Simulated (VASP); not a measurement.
# ZrSb4S3 (R-3m) in VASP: a series of runs, part 2 of 2

VASP 6.6.1.

### 3 Single point, PBE

This run uses another cell than the first one, of 38.10 Å³/atom.

INCAR reads:

```
SYSTEM = ZrSb4S3
ALGO     = Normal         ! electronic algorithm
EDIFF    = 1E-6           ! SCF threshold, eV
ENCUT    = 500            ! plane-wave cutoff, eV
GGA      = PE             ! functional
GGA_COMPAT= .FALSE.      
ISIF     = 2              ! what is computed and relaxed
ISMEAR   = 0              ! smearing method
LASPH    = .TRUE.         ! aspherical terms in the spheres
LCHARG   = .FALSE.        ! write CHGCAR
LREAL    = .FALSE.        ! projectors in reciprocal space
LWAVE    = .FALSE.        ! write WAVECAR
NBANDS   = 35             ! bands
NELM     = 120            ! most SCF steps
PREC     = Accurate       ! precision mode
SIGMA    = 0.2            ! smearing width, eV
```

KPOINTS reads:

```
k-points
0
G
  3 3 3
  0 0 0
```

POSCAR reads:

```
ZrSb4S3
1.0
    4.3265988167      2.4979629915      4.7002020176
   -4.3265988167      2.4979629915      4.7002020176
    0.0000000000     -4.9959259830      4.7002020176
Zr Sb S
1 4 3
Direct
    0.5000000000      0.5000000000      0.5000000000
    0.7047159761      0.7047159761      0.7047159761
    0.2952840239      0.2952840239      0.2952840239
    0.0920695146      0.0920695146      0.0920695146
    0.9079304854      0.9079304854      0.9079304854
    0.5000000000      0.5000000000      0.0000000000
    0.0000000000      0.5000000000      0.5000000000
    0.5000000000      0.0000000000      0.5000000000
```

Potentials or basis: VASP PAW PBE potentials, release 64 (Zr_sv, Sb, S).

Started as:

```sh
$ cat potpaw_PBE.64/Zr_sv/POTCAR potpaw_PBE.64/Sb/POTCAR potpaw_PBE.64/S/POTCAR > POTCAR
$ mpirun -np 1 vasp_std > vasp.out
```

OUTCAR:

```text
SYSTEM = ZrSb4S3
   EDIFF = 1E-6
   ENCUT = 500
   GGA = PE
   ISIF = 2
   ISMEAR = 0
   LASPH = .TRUE.
   LREAL = .FALSE.
   NELM = 120
   PREC = Accurate

 ion  position               nearest neighbor table
   1  0.500  0.500  0.500-   2 2.89   3 2.89
   2  0.705  0.705  0.705-   7 2.55   8 2.55   6 2.55   5 2.87   1 2.89
   3  0.295  0.295  0.295-   7 2.55   8 2.55   6 2.55   4 2.87   1 2.89
   4  0.092  0.092  0.092-   5 2.60   3 2.87
   5  0.908  0.908  0.908-   4 2.60   2 2.87
   6  0.500  0.500  0.000-   2 2.55   3 2.55
   7  0.000  0.500  0.500-   2 2.55   3 2.55
   8  0.500  0.000  0.500-   2 2.55   3 2.55

  LATTYP: Found a trigonal (rhomboedric) cell.
 ALAT       =     6.8593859371
 COS(alpha) =     0.2042937441

  Lattice vectors:

 A1 = (   4.3265988167,   2.4979629915,   4.7002020176)
 A2 = (  -4.3265988167,   2.4979629915,   4.7002020176)
 A3 = (   0.0000000000,  -4.9959259830,   4.7002020176)

Analysis of symmetry for initial positions (statically):
=====================================================================
 Subroutine PRICEL returns:
 Original cell was already a primitive cell.

 Routine SETGRP: Setting up the symmetry group for a
 trigonal (rhombohedral) supercell.

 Subroutine GETGRP returns: Found 12 space group operations
 (whereof 12 operations were pure point group operations)
 out of a pool of 12 trial point group operations.

The static configuration has the point symmetry D_3d.

Analysis of symmetry for dynamics (positions and initial velocities):
=====================================================================
 Subroutine PRICEL returns:
 Original cell was already a primitive cell.

 Routine SETGRP: Setting up the symmetry group for a
 trigonal (rhombohedral) supercell.

 Subroutine GETGRP returns: Found 12 space group operations
 (whereof 12 operations were pure point group operations)
 out of a pool of 12 trial point group operations.

The dynamic configuration has the point symmetry D_3d.

 Subroutine INISYM returns: Found 12 space group operations
 (whereof 12 operations are pure point group operations),
 and found     1 'primitive' translations

----------------------------------------------------------------------------------------

                                     Primitive cell

  volume of cell :     304.7898

  direct lattice vectors                    reciprocal lattice vectors
     4.326598817  2.497962992  4.700202018     0.115564216  0.066721031  0.070918938
    -4.326598817  2.497962992  4.700202018    -0.115564216  0.066721031  0.070918938
     0.000000000 -4.995925983  4.700202018     0.000000000 -0.133442062  0.070918938

  length of vectors
     6.859385937  6.859385937  6.859385937     0.151116775  0.151116775  0.151116775

  position of ions in fractional coordinates (direct lattice)
     0.500000000  0.500000000  0.500000000
     0.704715976  0.704715976  0.704715976
     0.295284024  0.295284024  0.295284024
     0.092069515  0.092069515  0.092069515
     0.907930485  0.907930485  0.907930485
     0.500000000  0.500000000  0.000000000
     1.000000000  0.500000000  0.500000000
     0.500000000  1.000000000  0.500000000

  ion indices of the primitive-cell ions
   primitive index   ion index
                 1           1
                 2           2
                 3           3
[... 37 lines left out ...]
 -0.333333  0.333333  0.000000      6.000000
  0.333333  0.333333  0.333333      2.000000
 -0.333333  0.333333  0.333333      6.000000
   k-points           NKPTS =      6   k-points in BZ     NKDIM =      6   number of bands    NBANDS=     35
   number of dos      NEDOS =    301   number of ions     NIONS =      8
   total plane-waves  NPLWV = 125000
   dimension x,y,z NGX =    50 NGY =   50 NGZ =   50
   dimension x,y,z NGXF=   100 NGYF=  100 NGZF=  100
   ions per type =               1   4   3
   NGX,Y,Z   is equivalent  to a cutoff of  12.12, 12.12, 12.12 a.u.
   NGXF,Y,Z  is equivalent  to a cutoff of  24.24, 24.24, 24.24 a.u.
 SYSTEM =  ZrSb4S3
   PREC   = accura    normal or accurate (medium, high low for compatibility)
   ISTART =      0    job   : 0-new  1-cont  2-samecut
   ICHARG =      2    charge: 1-file 2-atom 10-const
   ISPIN  =      1    spin polarized calculation?
   LNONCOLLINEAR =      F non collinear calculations
   LSORBIT =      F    spin-orbit coupling
   LASPH  =      T    aspherical Exc in radial PAW
   ENCUT  =  500.0 eV  36.75 Ry    6.06 a.u.  12.51 12.51 12.51*2*pi/ulx,y,z
   NELM   =    120;   NELMIN=  2; NELMDL= -5     # of ELM steps
   EDIFF  = 0.1E-05   stopping-criterion for ELM
   LREAL  =      F    real-space projection
   EDIFFG = 0.1E-04   stopping-criterion for IOM
   NSW    =      0    number of steps for IOM
   IBRION =     -1    ionic relax: 0-MD 1-quasi-New 2-CG
   NFREE  =      0    steps in history (QN), initial steepest desc. (CG)
   ISIF   =      2    stress and relaxation
   ISYM   =      2    0-nonsym 1-usesym 2-fastsym
   POTIM  = 0.5000    time-step for ionic-motion
   TEBEG  =    0.0;   TEEND  =   0.0 temperature during run
   PSTRESS=    0.0 pullay stress
   NELECT =      50.0000    total number of electrons
   NUPDOWN=      -1.0000    fix difference up-down
   EMIN   =  10.00;   EMAX   =-10.00  energy-range for DOS
   EFERMI =   0.00;   METHOD = LEGACY
   ISMEAR =     0;   SIGMA  =   0.20  broadening in eV -4-tet -1-fermi 0-gaus
   EFERMI_NEDOS =   21; number of points for ismear=-14 and -15
   IALGO  =     38    algorithm
   IMIX   =      4    mixing-type and parameters
     AMIX     =   0.40;   BMIX     =  1.00
     AMIX_MAG =   1.60;   BMIX_MAG =  1.00
  volume/ion in A,a.u.               =      38.10       257.10
  Fermi-wavevector in a.u.,A,eV,Ry     =   0.896186  1.693545 10.927504  0.803149
  Thomas-Fermi vector in A             =   2.018612
   LORBIT       =      0    0 simple, 1 ext, 2 COOP (PROOUT), +10 PAW based schemes
   GGA     = PE    functional components
   LHFCALC =     F    Hartree Fock is set to
   AEXX    =    0.0000 exact exchange contribution
   IVDW    =     0    specifies the selected vdW correction
   LEPSILON=     F    determine dielectric tensor
   LRPA    =     F    only Hartree local field effects (RPA)
 non-spin polarized calculation
 Gauss-broadening in eV      SIGMA  =   0.20
  energy-cutoff  :      500.00
  volume of cell :      304.79
 maximum number of plane-waves:      7763
 NGX is ok and might be reduce to    50

 number of electron      50.0000007 magnetization

 Free energy of the ion-electron system (eV)
  ---------------------------------------------------
  ext. energy  EPLUGINS =         0.00000000
  ---------------------------------------------------
  free energy    TOTEN  =       -32.43872652 eV

  energy without entropy =      -32.22516986  energy(sigma->0) =      -32.33194819

 E-fermi :   3.0534     XC(G=0):  -7.7566

 val. band max:        3.0447242841   @ k =   0.3333   0.0000  -0.0000
 cond. band min:       3.1275908537   @ k =   0.3333   0.0000  -0.0000
 fundamental gap:      0.0828665697
 Fermi energy:         3.0534307327

 k-point     1 :       0.0000    0.0000    0.0000
  band No.  band energies     occupation
      1     -47.6278      2.00000
      2     -25.7270      2.00000
      3     -25.7270      2.00000
      4     -25.3809      2.00000
      5     -10.5671      2.00000
      6      -9.5038      2.00000
[... 217 lines left out ...]
     34       5.4122      0.00000
     35       6.6220      0.00000

------------------------ aborting loop because EDIFF is reached ----------------------------------------

  FORCE on cell =-STRESS in cart. coord.  units (eV):
  Direction    XX          YY          ZZ          XY          YZ          ZX
  --------------------------------------------------------------------------------------
  -------------------------------------------------------------------------------------
  Total       -0.0246089     -0.0246089     -0.1447110      0.0000000      0.0000000      0.0000000
  in kB       -0.1293608     -0.1293608     -0.7606969      0.0000000      0.0000000      0.0000000
  external PRESSURE =      -0.3398061 kB  Pullay stress =       0.0000000 kB

 VOLUME and BASIS-vectors are now :
 -----------------------------------------------------------------------------
  energy-cutoff  :      500.00
  volume of cell :      304.79
      direct lattice vectors                 reciprocal lattice vectors
     4.326598817  2.497962992  4.700202018     0.115564216  0.066721031  0.070918938
    -4.326598817  2.497962992  4.700202018    -0.115564216  0.066721031  0.070918938
     0.000000000 -4.995925983  4.700202018     0.000000000 -0.133442062  0.070918938

 POSITION                                       TOTAL-FORCE (eV/Angst)
 -----------------------------------------------------------------------------------
      0.00000      0.00000      7.05030        -0.000000      0.000000      0.000000
      0.00000      0.00000      9.93692        -0.000000      0.000000     -0.009645
      0.00000      0.00000      4.16368        -0.000000     -0.000000      0.009645
      0.00000      0.00000      1.29824        -0.000000      0.000000     -0.029098
      0.00000      0.00000     12.80237        -0.000000     -0.000000      0.029098
      0.00000      2.49796      4.70020         0.000000      0.000000      0.000000
     -2.16330     -1.24898      4.70020         0.000000      0.000000      0.000000
      2.16330     -1.24898      4.70020        -0.000000      0.000000      0.000000
 -----------------------------------------------------------------------------------
    total drift:                                0.000000     -0.000000      0.000000

  FREE ENERGIE OF THE ION-ELECTRON SYSTEM (eV)
  ---------------------------------------------------
  free  energy   TOTEN  =       -32.4387265209 eV

  energy  without entropy=      -32.2251698627  energy(sigma->0) =      -32.33194819
```

Run time: 64 s. Hardware: 1 thread of Intel Xeon (Emerald Rapids), shared host; peak memory 0.37 GiB.

Results:

* Free energy: -32.4387 eV
* Pressure: 0.0 GPa
* Largest force: 0.029 eV/Å
* Band gap on the k mesh: zero (bands 25 and 26 overlap by 0.38 eV)

Forces in eV/Å, atoms in the order of the input:
```
Zr   0.000  0.000  0.000
Sb   0.000  0.000 -0.010
Sb   0.000  0.000  0.010
Sb   0.000  0.000 -0.029
Sb   0.000  0.000  0.029
S    0.000  0.000  0.000
S    0.000  0.000  0.000
S    0.000  0.000  0.000
```

Caveat: spin-orbit coupling is left out, which moves the levels of the heavy elements.

The gap in the log of VASP goes by the Fermi energy; the results here count the filled bands.